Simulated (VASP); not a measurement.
A run of VASP 6.6.1 is set up as follows.

Contents of INCAR:

```
  PREC = Accurate
  ENCUT = 520
  EDIFF = 1E-6
  ISMEAR = 0
  SIGMA = 0.01
  LREAL = False
  LASPH = True
  NELM = 60
  ALGO = Normal
  ISIF = 2
  LWAVE = False
  LCHARG = False
  GGA = PE
  NBANDS = 21
```

Contents of KPOINTS:

```
Automatic mesh
0
Gamma
  8 8 8
```

POSCAR

```
Al3SbP2
1.0
   -2.0496667583      2.0496667583      8.6931543874
    2.0496667583     -2.0496667583      8.6931543874
    2.0496667583      2.0496667583     -8.6931543874
P Al Sb
2 3 1
Direct
    0.1734243655      0.1734243655      0.0000000000
    0.8265756345      0.8265756345      0.0000000000
    0.7500000000      0.2500000000      0.5000000000
    0.4035406610      0.9035406610      0.5000000000
    0.0964593390      0.5964593390      0.5000000000
    0.5000000000      0.5000000000      0.0000000000
```

Potentials or basis: VASP PAW PBE potentials, release 64 (P, Al, Sb).

Command:

```console
$ cat potpaw_PBE.64/P/POTCAR potpaw_PBE.64/Al/POTCAR potpaw_PBE.64/Sb/POTCAR > POTCAR
$ mpirun -np 1 vasp_std > vasp.out
```

(1) Predict the largest force.

(2) Estimate the band gap on the k mesh.

Results:

(1) 0.008 eV/Å.

(2) 1.12 eV (least direct gap 1.14 eV).

Caveat: spin-orbit coupling is left out, which moves the levels of the heavy elements.

The PBE single point behind this (6 atoms in its input) took 5.6 min on one MPI rank of Intel Xeon 6975P-C (Granite Rapids). The host was shared, so the time is rough.
